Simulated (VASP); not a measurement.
# DyBe2F2 (P4/mmm) in VASP: notebook

Runs on DyBe2F2. Level: PBE. Tasks: single point, relaxation of cell and atoms.

Program: VASP 6.6.1. These are calculated values, not measurements. Logs are shortened: lines on timing, memory, paths and dates and some standing lists are left out, and cuts for length are marked.

## 1. The cell of the first run

The structure is tetragonal, space group P4/mmm (No. 123). Conventional cell: a = 3.902 Å, b = 3.902 Å, c = 4.303 Å, α = 90.00°, β = 90.00°, γ = 90.00°. Dy (site symmetry 4/mmm) has 8 F at 2.90 Å and 8 Be at 2.92 Å and 4 Dy at 3.90 Å within 4.0 Å. Be (site symmetry 4mm) has 2 Be at 1.92 to 2.38 Å and 4 F at 2.29 Å within 2.6 Å. F (site symmetry mmm) has 4 Be at 2.29 Å and 4 F at 2.76 Å and 4 Dy at 2.90 Å within 3.0 Å.

The cell was generated, and may not be a known phase.

## 2. Single point, PBE

INCAR

```
SYSTEM = DyBe2F2
PREC = Accurate
ENCUT = 600
EDIFF = 1E-6
ISMEAR = 0
SIGMA = 0.1
LREAL = .FALSE.
LASPH = .TRUE.
NELM = 200
ALGO = Normal
ISIF = 2
LWAVE = .FALSE.
LCHARG = .TRUE.
GGA = PE
LELF = .TRUE.
LVHAR = .TRUE.
NBANDS = 22
GGA_COMPAT = .FALSE.
LMAXMIX = 6
```

KPOINTS

```
regular mesh
0
G
  6 6 4
  0 0 0
```

POSCAR

```
DyBe2F2
1.0
    3.9019876103      0.0000000000      0.0000000000
    0.0000000000      3.9019876103      0.0000000000
    0.0000000000      0.0000000000      4.3034271923
Dy Be F
1 2 2
Direct
    0.0000000000      0.0000000000      0.0000000000
    0.5000000000      0.5000000000      0.7765067517
    0.5000000000      0.5000000000      0.2234932483
    0.5000000000      0.0000000000      0.5000000000
    0.0000000000      0.5000000000      0.5000000000
```

Potentials or basis: VASP PAW PBE potentials, release 64 (Dy_3, Be, F), 4f in core.

Started as:

```bash
$ cat potpaw_PBE.64/Dy_3/POTCAR potpaw_PBE.64/Be/POTCAR potpaw_PBE.64/F/POTCAR > POTCAR
$ mpirun -np 1 vasp_std > vasp.out
```

OUTCAR:

```text
SYSTEM = DyBe2F2
   PREC = Accurate
   ENCUT = 600
   EDIFF = 1E-6
   ISMEAR = 0
   LREAL = .FALSE.
   LASPH = .TRUE.
   NELM = 200
   ISIF = 2
   GGA = PE

 ion  position               nearest neighbor table
   1  0.000  0.000  0.000-   2 2.92   3 2.92   2 2.92   3 2.92   2 2.92   3 2.92   2 2.92   3 2.92

   2  0.500  0.500  0.777-   3 1.92   3 2.38   1 2.92   1 2.92   1 2.92   1 2.92
   3  0.500  0.500  0.223-   2 1.92   2 2.38   1 2.92   1 2.92   1 2.92   1 2.92
   4  0.500  0.000  0.500-
   5  0.000  0.500  0.500-

  LATTYP: Found a simple tetragonal cell.
 ALAT       =     3.9019876103
 C/A-ratio  =     1.1028807936

  Lattice vectors:

 A1 = (   3.9019876103,   0.0000000000,   0.0000000000)
 A2 = (   0.0000000000,   3.9019876103,   0.0000000000)
 A3 = (   0.0000000000,   0.0000000000,   4.3034271923)

Analysis of symmetry for initial positions (statically):
=====================================================================
 Subroutine PRICEL returns:
 Original cell was already a primitive cell.

 Routine SETGRP: Setting up the symmetry group for a
 simple tetragonal supercell.

 Subroutine GETGRP returns: Found 16 space group operations
 (whereof 16 operations were pure point group operations)
 out of a pool of 16 trial point group operations.

The static configuration has the point symmetry D_4h.

Analysis of symmetry for dynamics (positions and initial velocities):
=====================================================================
 Subroutine PRICEL returns:
 Original cell was already a primitive cell.

 Routine SETGRP: Setting up the symmetry group for a
 simple tetragonal supercell.

 Subroutine GETGRP returns: Found 16 space group operations
 (whereof 16 operations were pure point group operations)
 out of a pool of 16 trial point group operations.

The dynamic configuration has the point symmetry D_4h.

 Subroutine INISYM returns: Found 16 space group operations
 (whereof 16 operations are pure point group operations),
 and found     1 'primitive' translations

----------------------------------------------------------------------------------------

                                     Primitive cell

  volume of cell :      65.5219

  direct lattice vectors                    reciprocal lattice vectors
     3.901987610  0.000000000  0.000000000     0.256279645  0.000000000  0.000000000
     0.000000000  3.901987610  0.000000000     0.000000000  0.256279645  0.000000000
     0.000000000  0.000000000  4.303427192     0.000000000  0.000000000  0.232372933

  length of vectors
[... 92 lines left out ...]
   IBRION =     -1    ionic relax: 0-MD 1-quasi-New 2-CG
   NFREE  =      0    steps in history (QN), initial steepest desc. (CG)
   ISIF   =      2    stress and relaxation
   ISYM   =      2    0-nonsym 1-usesym 2-fastsym
   POTIM  = 0.5000    time-step for ionic-motion
   TEBEG  =    0.0;   TEEND  =   0.0 temperature during run
   PSTRESS=    0.0 pullay stress
   NELECT =      27.0000    total number of electrons
   NUPDOWN=      -1.0000    fix difference up-down
   EMIN   =  10.00;   EMAX   =-10.00  energy-range for DOS
   EFERMI =   0.00;   METHOD = LEGACY
   ISMEAR =     0;   SIGMA  =   0.10  broadening in eV -4-tet -1-fermi 0-gaus
   EFERMI_NEDOS =   21; number of points for ismear=-14 and -15
   IALGO  =     38    algorithm
   IMIX   =      4    mixing-type and parameters
     AMIX     =   0.40;   BMIX     =  1.00
     AMIX_MAG =   1.60;   BMIX_MAG =  1.00
  volume/ion in A,a.u.               =      13.10        88.43
  Fermi-wavevector in a.u.,A,eV,Ry     =   1.218243  2.302146 20.192632  1.484117
  Thomas-Fermi vector in A             =   2.353536
   LORBIT       =      0    0 simple, 1 ext, 2 COOP (PROOUT), +10 PAW based schemes
   GGA     = PE    functional components
   LHFCALC =     F    Hartree Fock is set to
   AEXX    =    0.0000 exact exchange contribution
   IVDW    =     0    specifies the selected vdW correction
   LEPSILON=     F    determine dielectric tensor
   LRPA    =     F    only Hartree local field effects (RPA)
 non-spin polarized calculation
 Gauss-broadening in eV      SIGMA  =   0.10
  energy-cutoff  :      600.00
  volume of cell :       65.52
 maximum number of plane-waves:      2204
 NGX is ok and might be reduce to    32
   NGX = 15   NGY = 15   NGZ = 17

 number of electron      26.9999974 magnetization

 Free energy of the ion-electron system (eV)
  ---------------------------------------------------
  ext. energy  EPLUGINS =         0.00000000
  ---------------------------------------------------
  free energy    TOTEN  =       -20.13862681 eV

  energy without entropy =      -20.11751722  energy(sigma->0) =      -20.12807202

 E-fermi :   4.6913     XC(G=0): -10.2111

 val. band max:        4.6577824849   @ k =   0.1667   0.0000   0.0000
 cond. band min:       4.6998960343   @ k =   0.1667   0.1667   0.0000
 fundamental gap:      0.0421135494
 Fermi energy:         4.6912866994

 k-point     1 :       0.0000    0.0000    0.0000
  band No.  band energies     occupation
      1     -20.8109      2.00000
      2     -20.2019      2.00000
      3     -19.7767      2.00000
      4     -19.2801      2.00000
      5     -19.2801      2.00000
      6      -3.0577      2.00000
[... 589 lines left out ...]
     21      11.0148      0.00000
     22      12.3074      0.00000

 [... further k-points ...]

------------------------ aborting loop because EDIFF is reached ----------------------------------------

  FORCE on cell =-STRESS in cart. coord.  units (eV):
  Direction    XX          YY          ZZ          XY          YZ          ZX
  --------------------------------------------------------------------------------------
  -------------------------------------------------------------------------------------
  Total       -0.0227594     -0.0227594     -0.2032596      0.0000000      0.0000000      0.0000000
  in kB       -0.5565262     -0.5565262     -4.9702189      0.0000000      0.0000000      0.0000000
  external PRESSURE =      -2.0277571 kB  Pullay stress =       0.0000000 kB

 VOLUME and BASIS-vectors are now :
 -----------------------------------------------------------------------------
  energy-cutoff  :      600.00
  volume of cell :       65.52
      direct lattice vectors                 reciprocal lattice vectors
     3.901987610  0.000000000  0.000000000     0.256279645  0.000000000  0.000000000
     0.000000000  3.901987610  0.000000000     0.000000000  0.256279645  0.000000000
     0.000000000  0.000000000  4.303427192     0.000000000  0.000000000  0.232372933

 POSITION                                       TOTAL-FORCE (eV/Angst)
 -----------------------------------------------------------------------------------
      0.00000      0.00000      0.00000         0.000000      0.000000      0.000000
      1.95099      1.95099      3.34164         0.000000      0.000000     -0.006750
      1.95099      1.95099      0.96179         0.000000     -0.000000      0.006750
      1.95099      0.00000      2.15171         0.000000      0.000000      0.000000
      0.00000      1.95099      2.15171         0.000000      0.000000      0.000000
 -----------------------------------------------------------------------------------
    total drift:                                0.000000      0.000000     -0.000000

  FREE ENERGIE OF THE ION-ELECTRON SYSTEM (eV)
  ---------------------------------------------------
  free  energy   TOTEN  =       -20.1386268147 eV

  energy  without entropy=      -20.1175172195  energy(sigma->0) =      -20.12807202
```

OSZICAR:

```text
N       E                     dE             d eps       ncg     rms          rms(c)
DAV:   1     0.181322819057E+03    0.18132E+03   -0.13413E+04  1328   0.125E+03
DAV:   2    -0.197025165472E+01   -0.18329E+03   -0.17478E+03  1398   0.333E+02
DAV:   3    -0.210161168119E+02   -0.19046E+02   -0.18356E+02  1746   0.922E+01
DAV:   4    -0.215961869614E+02   -0.58007E+00   -0.57664E+00  1544   0.178E+01
DAV:   5    -0.216096933980E+02   -0.13506E-01   -0.13502E-01  1764   0.270E+00    0.182E+01
DAV:   6    -0.203569432398E+02    0.12528E+01   -0.26446E+00  1750   0.103E+01    0.117E+01
DAV:   7    -0.201561021883E+02    0.20084E+00   -0.76999E-01  1754   0.475E+00    0.474E+00
DAV:   8    -0.201437744445E+02    0.12328E-01   -0.13987E-01  1896   0.240E+00    0.110E+00
DAV:   9    -0.201387350389E+02    0.50394E-02   -0.24933E-02  1744   0.845E-01    0.201E-01
DAV:  10    -0.201385865854E+02    0.14845E-03   -0.15597E-03  1512   0.267E-01    0.550E-02
DAV:  11    -0.201386101399E+02   -0.23555E-04   -0.41633E-04  1746   0.116E-01    0.432E-02
DAV:  12    -0.201386276299E+02   -0.17490E-04   -0.40664E-05  1478   0.428E-02    0.328E-02
DAV:  13    -0.201386268223E+02    0.80765E-06   -0.11609E-05  1840   0.218E-02    0.300E-03
DAV:  14    -0.201386268147E+02    0.75504E-08   -0.44829E-07   918   0.486E-03
   1 F= -.20138627E+02 E0= -.20128072E+02  d E =-.211096E-01
```

stdout:

```text
POSCAR found type information on POSCAR DyBeF
 POSCAR found :  3 types and       5 ions
 scaLAPACK will be used
 LDA part: xc-table for (Slater+PW92), standard interpolation
 POSCAR, INCAR and KPOINTS ok, starting setup
 FFT: planning ... GRIDC
 FFT: planning ... GRID_SOFT
 FFT: planning ... GRID
 WAVECAR not read
 entering main loop
```

It took 28 s on 1 thread of AMD EPYC 9R45 (Zen 5), shared host; peak memory 0.19 GiB.

Results:

* Free energy: -20.1386 eV
* Pressure: -0.2 GPa
* Largest force: 0.007 eV/Å
* Band gap on the k mesh: zero (an odd number of electrons rules out a gap without spin polarisation)

Forces on the atoms (eV/Å):
```
Dy   0.000  0.000  0.000
Be   0.000  0.000 -0.007
Be   0.000  0.000  0.007
F    0.000  0.000  0.000
F    0.000  0.000  0.000
```

Stress tensor (GPa, compression positive):
```
-0.06  0.00  0.00
 0.00 -0.06  0.00
 0.00  0.00 -0.50
```

Caveat: the k points lie up to 0.37 Å⁻¹ apart, too coarse for converged energies and pressures of a metal; spin-orbit coupling is left out, which moves the levels of the heavy elements; the 4f electrons are frozen in the core, so they carry no moment and show no levels; an odd number of electrons without spin polarisation forces a metal; a magnetic or distorted state may lie lower; the run has no spin polarisation.

## 3. Single point, PBE

This run uses another cell than the first one, of 13.97 Å³/atom.

INCAR

```
SYSTEM = DyBe2F2
PREC = Accurate ; ENCUT = 600
EDIFF = 1E-6 ; ISMEAR = 0
SIGMA = 0.1 ; LREAL = .False.
LASPH = .True. ; NELM = 200
ALGO = Normal ; ISIF = 2
LWAVE = .False. ; LCHARG = .False.
GGA = PE ; NBANDS = 22
GGA_COMPAT = .False. ; LMAXMIX = 6
```

KPOINTS

```
Automatic mesh
0
Gamma
  6 6 4
  0 0 0
```

POSCAR

```
DyBe2F2
1.0
    3.7053185000      0.0000000000      0.0000000000
    0.0000000000      3.7053185000      0.0000000000
    0.0000000000      0.0000000000      5.0874972400
Dy Be F
1 2 2
Direct
    0.0000000000      0.0000000000      0.0000000000
    0.5000000000      0.5000000000      0.8027901100
    0.5000000000      0.5000000000      0.1972098900
    0.5000000000      0.0000000000      0.5000000000
    0.0000000000      0.5000000000      0.5000000000
```

Potentials or basis: VASP PAW PBE potentials, release 64 (Dy_3, Be, F), 4f in core.

Started as:

```bash
$ cat potpaw_PBE.64/Dy_3/POTCAR potpaw_PBE.64/Be/POTCAR potpaw_PBE.64/F/POTCAR > POTCAR
$ mpirun -np 1 vasp_std > vasp.out
```

It took 25 s on 1 thread of AMD EPYC 9R45 (Zen 5), shared host; peak memory 0.19 GiB.

Results (log left out):

```yaml
Free_energy: -19.1610 eV
Pressure: -2.5 GPa
Largest_force: 1.147 eV/Å
Band_gap_on_the_k_mesh: zero (an odd number of electrons rules out a gap without spin polarisation)
```

Forces in eV/Å, atoms in the order of the input:
```
Dy   0.000  0.000  0.000
Be   0.000  0.000 -1.147
Be   0.000  0.000  1.147
F    0.000  0.000  0.000
F    0.000  0.000  0.000
```

Stress tensor (GPa, compression positive):
```
  6.17   0.00   0.00
  0.00   6.17   0.00
  0.00   0.00 -19.86
```

Levels at points of the mesh, in eV from the Fermi level:
```
           k point  band 11  band 12  band 13  band 14  band 15  band 16
(0.00, 0.00, 0.00)    -3.79    -3.79    -0.02     0.54     2.01     2.01
(0.50, 0.00, 0.00)    -4.56    -3.27    -2.72    -0.12     0.67     2.91
(0.50, 0.50, 0.00)    -3.73    -3.39     0.05     0.05     1.40     1.40
(0.00, 0.00, 0.50)    -3.80    -3.80    -0.50     0.44     2.37     2.37
(0.50, 0.00, 0.50)    -4.62    -2.92    -1.67    -0.44    -0.30     3.02
(0.50, 0.50, 0.50)    -3.73    -3.39    -0.01    -0.01     1.13     1.13
```

Caveat: the stress differs along the axes, from -20 to 6 GPa; spin-orbit coupling is left out, which moves the levels of the heavy elements; the 4f electrons are frozen in the core, so they carry no moment and show no levels; an odd number of electrons without spin polarisation forces a metal; a magnetic or distorted state may lie lower; the run has no spin polarisation. Spin polarisation is off, so any magnetic state and its effect on volume and gap are missing.

## 4. Relaxation of cell and atoms, PBE

This run uses another cell than the first one, of 13.97 Å³/atom.

INCAR

```
ALGO = Normal ; EDIFF = 1E-7
EDIFFG = -0.04 ; ENCUT = 600
GGA = PE ; GGA_COMPAT = F
IBRION = 2 ; ISIF = 3
ISMEAR = 0 ; LASPH = T
LCHARG = F ; LMAXMIX = 6
LREAL = F ; LWAVE = F
NELM = 200 ; NELMIN = 4
NSW = 90 ; PREC = Accurate
SIGMA = 0.1
```

KPOINTS

```
k-points
0
Gamma
  6 6 4
```

POSCAR is that of step 3.

Started as:

```bash
$ cat potpaw_PBE.64/Dy_3/POTCAR potpaw_PBE.64/Be/POTCAR potpaw_PBE.64/F/POTCAR > POTCAR
$ mpirun -np 1 vasp_std > vasp.out
```

It took 1.7 min on 1 thread of AMD EPYC 9R45 (Zen 5), shared host; peak memory 0.19 GiB.

The run converged. Its results:

```
Free energy                           : -20.1456 eV
Relaxed volume                        : 13.06 Å³/atom
Relaxed cell                          : a = 3.898 Å, b = 3.898 Å, c = 4.300 Å, α = 90.00°, β = 90.00°, γ = 90.00°
Space group after relaxing (to 0.1 Å) : P4/mmm (No. 123)
Energy gained by relaxing             : 196.9 meV/atom
Ionic steps                           : 6
Pressure after relaxing               : 0.1 GPa
Band gap on the k mesh                : zero (an odd number of electrons rules out a gap without spin polarisation)
```

Stress tensor (GPa, compression positive):
```
 0.21  0.00  0.00
 0.00  0.21  0.00
 0.00  0.00 -0.24
```

Step by step:
| step | energy change (eV) | largest force (eV/Å) | pressure (GPa) | volume (Å³) |
| --- | --- | --- | --- | --- |
| 1 | 0.0000 | 1.1472 | -2.52 | 69.85 |
| 2 | -0.7461 | 0.4308 | -1.48 | 67.37 |
| 3 | -0.9684 | 0.3666 | 0.31 | 65.20 |
| 4 | -0.9747 | 0.4006 | 0.91 | 64.69 |
| 5 | -0.9842 | 0.0733 | -0.10 | 65.45 |
| 6 | -0.9846 | 0.0002 | 0.06 | 65.32 |

Final structure:
```xyz
5
Lattice="3.8975 0.0000 0.0000 0.0000 3.8975 0.0000 0.0000 0.0000 4.3000" Properties=species:S:1:pos:R:3 pbc="T T T"
Dy    0.0000    0.0000    0.0000
Be    1.9488    1.9488    3.3386
Be    1.9488    1.9488    0.9614
F     1.9488    0.0000    2.1500
F     0.0000    1.9488    2.1500
```

Levels at points of the mesh, in eV from the Fermi level:
| k point | band 10 | band 11 | band 12 | band 13 | band 14 | band 15 | band 16 | band 17 |
| --- | --- | --- | --- | --- | --- | --- | --- | --- |
| (0.00, 0.00, 0.00) | -5.94 | -5.94 | -5.78 | -0.66 | 0.13 | 1.49 | 1.85 | 1.85 |
| (0.50, 0.00, 0.00) | -6.99 | -6.56 | -3.25 | -2.44 | -0.12 | 1.52 | 1.81 | 1.84 |
| (0.50, 0.50, 0.00) | -5.86 | -5.60 | -3.85 | -0.11 | -0.11 | 2.40 | 2.40 | 2.69 |
| (0.00, 0.00, 0.50) | -5.98 | -5.98 | -3.83 | -1.51 | 1.06 | 1.96 | 1.96 | 2.80 |
| (0.50, 0.00, 0.50) | -6.78 | -6.75 | -2.91 | -0.95 | -0.65 | -0.07 | 3.03 | 3.22 |
| (0.50, 0.50, 0.50) | -5.86 | -5.58 | -4.59 | 0.43 | 0.43 | 1.55 | 1.55 | 2.45 |

Caveat: a cell axis changed by over 15 % at a fixed basis, so the end point is rough; spin-orbit coupling is left out, which moves the levels of the heavy elements; the 4f electrons are frozen in the core, so they carry no moment and show no levels; an odd number of electrons without spin polarisation forces a metal; a magnetic or distorted state may lie lower; the run has no spin polarisation. Spin polarisation is off, so any magnetic state and its effect on volume and gap are missing.

[end of part 1 of 2]

The gap in the log of VASP goes by the Fermi energy; the results here count the filled bands.